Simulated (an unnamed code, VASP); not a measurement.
# One calculation of Sr2GePd2, two programs

```xyz
5
Lattice="-2.9884 2.9884 3.8046 2.9884 -2.9884 3.8046 2.9884 2.9884 -3.8046" Properties=species:S:1:pos:R:3 pbc="T T T"
Sr    2.9884    0.0000    1.9023
Sr    0.0000    2.9884    1.9023
Ge    0.0000    0.0000    0.0000
Pd    0.0000    0.0000    5.1577
Pd    0.0000    0.0000    2.4515
```

Alike in both runs: functional PBE; k mesh 10 × 10 × 10; occupations gaussian, width 0.1 eV; no spin polarisation.

The unnamed code relaxed the structure, and its values are those at the end. VASP's run is a single point on that final structure, the one shown.

```csv
,VASP,unnamed code
version,VASP 6.6.1,unnamed code
potentials or method,"VASP PAW PBE potentials, release 64 (Sr_sv, Ge_d, Pd)","scalar-relativistic, plane waves, PAW"
plane-wave cutoff (eV),520,420
valence electrons in the cell,54,70
```

|  | VASP | unnamed code | unnamed code less VASP |
| --- | --- | --- | --- |
| gap on the k mesh at the Fermi level (eV) | none | none | - |
| pressure (GPa) | 0.2 | 0.0 | -0.15 |
| rms of the force components (eV/Å) | 0.010 | 0.001 | -0.0089 |

A gap of «none» marks a metal or a gap that the smearing closes. With one functional, cell and mesh, what is left measures potentials, basis and numerics. VASP's potentials hold 54 valence electrons a cell and the unnamed code's 70, so a difference there can come from the potentials and not from the codes.

How long it took:

|  | unnamed code | VASP |
| --- | --- | --- |
| wall time | 108 s | not given |
| run on | 1 thread | 1 core |
| processor | Arm Neoverse V2 | Intel Xeon 6975P-C (Granite Rapids) |
| launch command | `dft run input.yaml --threads 1 --pin off --max-ram 2560MiB --backend cpu --events-out ev --progress --plain --runs-dir out` | `mpirun -np 1 vasp_std > vasp.out` |

Each run was timed once on a host shared with other jobs, which can slow it. The unnamed code's time covers its whole relaxation, of 4 steps. The unnamed code was a development build. These times show the scale of the cost.
